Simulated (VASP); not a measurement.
# InAs (F-43m) in VASP: notebook

InAs is run at these levels: PBEsol; tasks: single point.

Everything below comes from runs of VASP 6.6.1. Logs are shortened: lines on timing, memory, paths and dates and some standing lists are left out, and cuts for length are marked.

## (1) The cell of the first run

It takes space group F-43m (No. 216, cubic). The conventional cell has a = 6.088 Å, b = 6.088 Å, c = 6.088 Å, α = 90.00°, β = 90.00°, γ = 90.00°. In (site symmetry -43m) has 4 As at 2.64 Å within 3.5 Å. As (site symmetry -43m) has 4 In at 2.64 Å within 3.5 Å.

## (2) Single point, PBEsol

Contents of INCAR:

```
SYSTEM = InAs
PREC     = Accurate       ! precision mode
ENCUT    = 500            ! plane-wave cutoff, eV
EDIFF    = 1E-6           ! SCF threshold, eV
ISMEAR   = 0              ! smearing method
SIGMA    = 0.1            ! smearing width, eV
LREAL    = .FALSE.        ! projectors in reciprocal space
LASPH    = .TRUE.         ! aspherical terms in the spheres
NELM     = 120            ! most SCF steps
ALGO     = Normal         ! electronic algorithm
ISIF     = 2              ! what is computed and relaxed
LWAVE    = .FALSE.        ! write WAVECAR
LCHARG   = .FALSE.        ! write CHGCAR
GGA      = PS             ! functional
NBANDS   = 16             ! bands
GGA_COMPAT= .FALSE.
```

Contents of KPOINTS:

```
Automatic mesh
0
G
  10 10 10
  0 0 0
```

Contents of POSCAR:

```
InAs
1.0
    0.0000000000      3.0437634602      3.0437634602
    3.0437634602      0.0000000000      3.0437634602
    3.0437634602      3.0437634602      0.0000000000
In As
1 1
Direct
    0.0000000000      0.0000000000      0.0000000000
    0.2500000000      0.2500000000      0.2500000000
```

Potentials or basis: VASP PAW PBE potentials, release 64 (In_d, As).

The run is started by

```bash
$ cat potpaw_PBE.64/In_d/POTCAR potpaw_PBE.64/As/POTCAR > POTCAR
$ mpirun -np 1 vasp_std > vasp.out
```

OUTCAR:

```text
SYSTEM = InAs
   PREC = Accurate
   ENCUT = 500
   EDIFF = 1E-6
   ISMEAR = 0
   LREAL = .FALSE.
   LASPH = .TRUE.
   NELM = 120
   ISIF = 2
   GGA = PS

 ion  position               nearest neighbor table
   1  0.000  0.000  0.000-   2 2.64   2 2.64   2 2.64   2 2.64
   2  0.250  0.250  0.250-   1 2.64   1 2.64   1 2.64   1 2.64

  LATTYP: Found a face centered cubic cell.
 ALAT       =     6.0875269204

  Lattice vectors:

 A1 = (   0.0000000000,   3.0437634602,   3.0437634602)
 A2 = (   3.0437634602,   0.0000000000,   3.0437634602)
 A3 = (   3.0437634602,   3.0437634602,   0.0000000000)

Analysis of symmetry for initial positions (statically):
=====================================================================
 Subroutine PRICEL returns:
 Original cell was already a primitive cell.

 Routine SETGRP: Setting up the symmetry group for a
 face centered cubic supercell.

 Subroutine GETGRP returns: Found 24 space group operations
 (whereof 24 operations were pure point group operations)
 out of a pool of 48 trial point group operations.

The static configuration has the point symmetry T_d .

Analysis of symmetry for dynamics (positions and initial velocities):
=====================================================================
 Subroutine PRICEL returns:
 Original cell was already a primitive cell.

 Routine SETGRP: Setting up the symmetry group for a
 face centered cubic supercell.

 Subroutine GETGRP returns: Found 24 space group operations
 (whereof 24 operations were pure point group operations)
 out of a pool of 48 trial point group operations.

The dynamic configuration has the point symmetry T_d .

 Subroutine INISYM returns: Found 24 space group operations
 (whereof 24 operations are pure point group operations),
 and found     1 'primitive' translations

----------------------------------------------------------------------------------------

                                     Primitive cell

  volume of cell :      56.3979

  direct lattice vectors                    reciprocal lattice vectors
     0.000000000  3.043763460  3.043763460    -0.164270321  0.164270321  0.164270321
     3.043763460  0.000000000  3.043763460     0.164270321 -0.164270321  0.164270321
     3.043763460  3.043763460  0.000000000     0.164270321  0.164270321 -0.164270321

  length of vectors
     4.304531566  4.304531566  4.304531566     0.284524542  0.284524542  0.284524542

  position of ions in fractional coordinates (direct lattice)
     0.000000000  0.000000000  0.000000000
     0.250000000  0.250000000  0.250000000

  ion indices of the primitive-cell ions
   primitive index   ion index
                 1           1
                 2           2

----------------------------------------------------------------------------------------

 KPOINTS: Automatic mesh

Automatic generation of k-mesh.
 Grid dimensions read from file:
 generate k-points for:   10   10   10

 Generating k-lattice:

  Cartesian coordinates                     Fractional coordinates (reciprocal lattice)
    -0.016427032  0.016427032  0.016427032     0.100000000  0.000000000  0.000000000
     0.016427032 -0.016427032  0.016427032     0.000000000  0.100000000  0.000000000
     0.016427032  0.016427032 -0.016427032     0.000000000  0.000000000  0.100000000

  Length of vectors
     0.028452454  0.028452454  0.028452454

  Shift w.r.t. Gamma in fractional coordinates (k-lattice)
     0.000000000  0.000000000  0.000000000

 Subroutine IBZKPT returns following result:
 ===========================================

 Found     47 irreducible k-points:

 Following reciprocal coordinates:
            Coordinates               Weight
  0.000000  0.000000  0.000000      1.000000
  0.100000  0.000000  0.000000      8.000000
  0.200000  0.000000  0.000000      8.000000
  0.300000  0.000000  0.000000      8.000000
  0.400000  0.000000  0.000000      8.000000
  0.500000  0.000000  0.000000      4.000000
[... 16 lines left out ...]
  0.300000  0.300000  0.000000      6.000000
  0.400000  0.300000  0.000000     24.000000
 [... further k-points ...]
   k-points           NKPTS =     47   k-points in BZ     NKDIM =     47   number of bands    NBANDS=     16
   number of dos      NEDOS =    301   number of ions     NIONS =      2
   total plane-waves  NPLWV =  32768
   dimension x,y,z NGX =    32 NGY =   32 NGZ =   32
   dimension x,y,z NGXF=    64 NGYF=   64 NGZF=   64
   ions per type =               1   1
   NGX,Y,Z   is equivalent  to a cutoff of  12.36, 12.36, 12.36 a.u.
   NGXF,Y,Z  is equivalent  to a cutoff of  24.72, 24.72, 24.72 a.u.
 SYSTEM =  InAs
   PREC   = accura    normal or accurate (medium, high low for compatibility)
   ISTART =      0    job   : 0-new  1-cont  2-samecut
   ICHARG =      2    charge: 1-file 2-atom 10-const
   ISPIN  =      1    spin polarized calculation?
   LNONCOLLINEAR =      F non collinear calculations
   LSORBIT =      F    spin-orbit coupling
   LASPH  =      T    aspherical Exc in radial PAW
   ENCUT  =  500.0 eV  36.75 Ry    6.06 a.u.   7.85  7.85  7.85*2*pi/ulx,y,z
   NELM   =    120;   NELMIN=  2; NELMDL= -5     # of ELM steps
   EDIFF  = 0.1E-05   stopping-criterion for ELM
   LREAL  =      F    real-space projection
   EDIFFG = 0.1E-04   stopping-criterion for IOM
   NSW    =      0    number of steps for IOM
   IBRION =     -1    ionic relax: 0-MD 1-quasi-New 2-CG
   NFREE  =      0    steps in history (QN), initial steepest desc. (CG)
   ISIF   =      2    stress and relaxation
   ISYM   =      2    0-nonsym 1-usesym 2-fastsym
   POTIM  = 0.5000    time-step for ionic-motion
   TEBEG  =    0.0;   TEEND  =   0.0 temperature during run
   PSTRESS=    0.0 pullay stress
   NELECT =      18.0000    total number of electrons
   NUPDOWN=      -1.0000    fix difference up-down
   EMIN   =  10.00;   EMAX   =-10.00  energy-range for DOS
   EFERMI =   0.00;   METHOD = LEGACY
   ISMEAR =     0;   SIGMA  =   0.10  broadening in eV -4-tet -1-fermi 0-gaus
   EFERMI_NEDOS =   21; number of points for ismear=-14 and -15
   IALGO  =     38    algorithm
   IMIX   =      4    mixing-type and parameters
     AMIX     =   0.40;   BMIX     =  1.00
     AMIX_MAG =   1.60;   BMIX_MAG =  1.00
  volume/ion in A,a.u.               =      28.20       190.30
  Fermi-wavevector in a.u.,A,eV,Ry     =   1.118780  2.114188 17.029992  1.251669
  Thomas-Fermi vector in A             =   2.255414
   LORBIT       =      0    0 simple, 1 ext, 2 COOP (PROOUT), +10 PAW based schemes
   GGA     = PS    functional components
   LHFCALC =     F    Hartree Fock is set to
   AEXX    =    0.0000 exact exchange contribution
   IVDW    =     0    specifies the selected vdW correction
   LEPSILON=     F    determine dielectric tensor
   LRPA    =     F    only Hartree local field effects (RPA)
 non-spin polarized calculation
 Gauss-broadening in eV      SIGMA  =   0.10
  energy-cutoff  :      500.00
  volume of cell :       56.40
 maximum number of plane-waves:      1459
   NGX = 15   NGY = 15   NGZ = 15

 number of electron      17.9999992 magnetization

 Free energy of the ion-electron system (eV)
  ---------------------------------------------------
  ext. energy  EPLUGINS =         0.00000000
  ---------------------------------------------------
  free energy    TOTEN  =        -8.48992579 eV

  energy without entropy =       -8.48971355  energy(sigma->0) =       -8.48981967

 E-fermi :   4.2149     XC(G=0):  -9.1972

 val. band max:        4.1721922681   @ k =   0.0000   0.0000   0.0000
 cond. band min:       5.0041458778   @ k =   0.5000   0.0000   0.0000
 fundamental gap:      0.8319536097
 Fermi energy:         4.2148766466

 k-point     1 :       0.0000    0.0000    0.0000
  band No.  band energies     occupation
      1     -10.1196      2.00000
      2     -10.1196      2.00000
      3     -10.1196      2.00000
      4      -9.9998      2.00000
      5      -9.9998      2.00000
      6      -7.5898      2.00000
[... 8 lines left out ...]
     15      13.7859      0.00000
     16      13.7859      0.00000

 k-point     2 :       0.1000    0.0000    0.0000
  band No.  band energies     occupation
      1     -10.1321      2.00000
      2     -10.1159      2.00000
      3     -10.1159      2.00000
      4      -9.9999      2.00000
      5      -9.9999      2.00000
      6      -7.4885      2.00000
[... 8 lines left out ...]
     15      13.0608      0.00000
     16      13.0608      0.00000

 k-point     3 :       0.2000    0.0000    0.0000
  band No.  band energies     occupation
      1     -10.1635      2.00000
      2     -10.1070      2.00000
      3     -10.1070      2.00000
      4      -9.9995      2.00000
      5      -9.9995      2.00000
      6      -7.2011      2.00000
[... 8 lines left out ...]
     15      12.6039      0.00000
     16      12.6039      0.00000

 k-point     4 :       0.3000    0.0000    0.0000
  band No.  band energies     occupation
      1     -10.1998      2.00000
      2     -10.0976      2.00000
      3     -10.0976      2.00000
      4      -9.9973      2.00000
      5      -9.9973      2.00000
      6      -6.7833      2.00000
[... 8 lines left out ...]
     15      12.8863      0.00000
     16      12.8863      0.00000
[... 324 lines left out ...]
 k-point    22 :      -0.2000    0.2000    0.0000
  band No.  band energies     occupation
      1     -10.2112      2.00000
      2     -10.0922      2.00000
      3     -10.0895      2.00000
      4     -10.0037      2.00000
      5      -9.9953      2.00000
      6      -6.6412      2.00000
[... 8 lines left out ...]
     15      13.8122      0.00000
     16      14.5718      0.00000

 k-point    23 :       0.3000    0.3000    0.0000
  band No.  band energies     occupation
      1     -10.2418      2.00000
      2     -10.0698      2.00000
      3     -10.0698      2.00000
      4     -10.0222      2.00000
      5      -9.9856      2.00000
      6      -6.5133      2.00000
[... 8 lines left out ...]
     15      14.7138      0.00000
     16      15.8041      0.00000

 k-point    24 :       0.4000    0.3000    0.0000
  band No.  band energies     occupation
      1     -10.2615      2.00000
      2     -10.0628      2.00000
      3     -10.0605      2.00000
      4     -10.0249      2.00000
      5      -9.9834      2.00000
      6      -6.1748      2.00000
[... 8 lines left out ...]
     15      15.1748      0.00000
     16      16.0065      0.00000

 [... further k-points ...]
[... 5 lines left out ...]
  --------------------------------------------------------------------------------------
  -------------------------------------------------------------------------------------
  Total        0.0273124      0.0273124      0.0273124      0.0000000      0.0000000      0.0000000
  in kB        0.7759034      0.7759034      0.7759034      0.0000000      0.0000000      0.0000000
  external PRESSURE =       0.7759034 kB  Pullay stress =       0.0000000 kB

 VOLUME and BASIS-vectors are now :
 -----------------------------------------------------------------------------
  energy-cutoff  :      500.00
  volume of cell :       56.40
      direct lattice vectors                 reciprocal lattice vectors
     0.000000000  3.043763460  3.043763460    -0.164270321  0.164270321  0.164270321
     3.043763460  0.000000000  3.043763460     0.164270321 -0.164270321  0.164270321
     3.043763460  3.043763460  0.000000000     0.164270321  0.164270321 -0.164270321

 POSITION                                       TOTAL-FORCE (eV/Angst)
 -----------------------------------------------------------------------------------
      0.00000      0.00000      0.00000         0.000000      0.000000      0.000000
      1.52188      1.52188      1.52188        -0.000000     -0.000000     -0.000000
 -----------------------------------------------------------------------------------
    total drift:                               -0.000000     -0.000000     -0.000000

  FREE ENERGIE OF THE ION-ELECTRON SYSTEM (eV)
  ---------------------------------------------------
  free  energy   TOTEN  =        -8.4899257889 eV

  energy  without entropy=       -8.4897135487  energy(sigma->0) =       -8.48981967
```

It took 26 s on 1 thread of Intel Xeon 8481C, shared host; peak memory 0.2 GiB.

Results:

```
Free energy            : -8.4899 eV
Pressure               : 0.1 GPa
Band gap on the k mesh : zero (filled and empty bands touch)
```

Caveat: semilocal functionals underestimate gaps, and a narrow one can read as zero; the PAW data sets were made with another functional, which shifts forces and pressure a little; spin-orbit coupling is left out, which moves the levels of the heavy elements.

(Continued in part 2 of 2.)

The gap in the log of VASP goes by the Fermi energy; the results here count the filled bands.